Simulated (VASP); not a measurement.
ScHg, 2 atoms in the cell. It takes space group Pm-3m (No. 221, cubic). The conventional cell has a = 3.473 Å, b = 3.473 Å, c = 3.473 Å, α = 90.00°, β = 90.00°, γ = 90.00°. Within 4.0 Å of Sc (site symmetry m-3m) lie 8 Hg at 3.01 Å and 6 Sc at 3.47 Å. Hg (site symmetry m-3m) has 8 Sc at 3.01 Å and 6 Hg at 3.47 Å within 4.0 Å. 

- Program: VASP 6.6.1
- Task: single point
- Functional: PBE
- Dispersion: D3(BJ)
- Potentials or basis: VASP PAW PBE potentials, release 64 (Sc_sv, Hg)
- Cutoff: 520 eV
- k mesh: 12 × 12 × 12
- Occupations: gaussian, width 0.1 eV
- Spin: no spin polarisation
- Dipole correction: no
- Further INCAR settings: ALGO = Fast; EDIFF = 1e-06; NBANDS = 18

Potentials or basis: VASP PAW PBE potentials, release 64 (Sc_sv, Hg).

Run with:

```bash
$ cat potpaw_PBE.64/Sc_sv/POTCAR potpaw_PBE.64/Hg/POTCAR > POTCAR
$ mpirun -np 1 vasp_std > vasp.out
```

Hardware: 1 thread of AMD EPYC 9R45 96-Core Processor (Zen 5), with other jobs on the host.

Question: Estimate the wall time of this run.

Answer: It took 39 s on 1 thread of AMD EPYC 9R45 96-Core Processor (Zen 5), on a shared host, peak memory 0.18 GiB. Counts: scf iterations 15, k points 84.
